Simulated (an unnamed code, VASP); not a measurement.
Two plane-wave programs on Os

```xyz
2
Lattice="2.7394 0.0000 0.0000 -1.3697 2.3724 0.0000 0.0000 0.0000 4.3138" Properties=species:S:1:pos:R:3 pbc="T T T"
Os    0.0000    1.5816    1.0785
Os    1.3697    0.7908    3.2354
```

Alike in both runs: functional r2SCAN; k mesh 13 × 13 × 7; occupations fermi-dirac, width 0.1 eV; no spin polarisation.

The unnamed code relaxed the structure, and its values are those at the end. VASP's run is a single point on that final structure, the one shown.

|  | VASP | unnamed code |
| --- | --- | --- |
| version | VASP 6.6.1 | unnamed code |
| potentials or method | VASP PAW PBE potentials, release 64 (Os_sv_GW) | plane waves (500 eV) with PAW, scalar-relativistic |
| plane-wave cutoff (eV) | 620 | 500 |
| valence electrons in the cell | 32 | 32 |

```tsv
	VASP	unnamed code	unnamed code less VASP
pressure (GPa)	-0.8	0.0	+0.75
```

VASP's potentials were made for PBE, not for r2SCAN.

Spin-orbit coupling is off throughout.
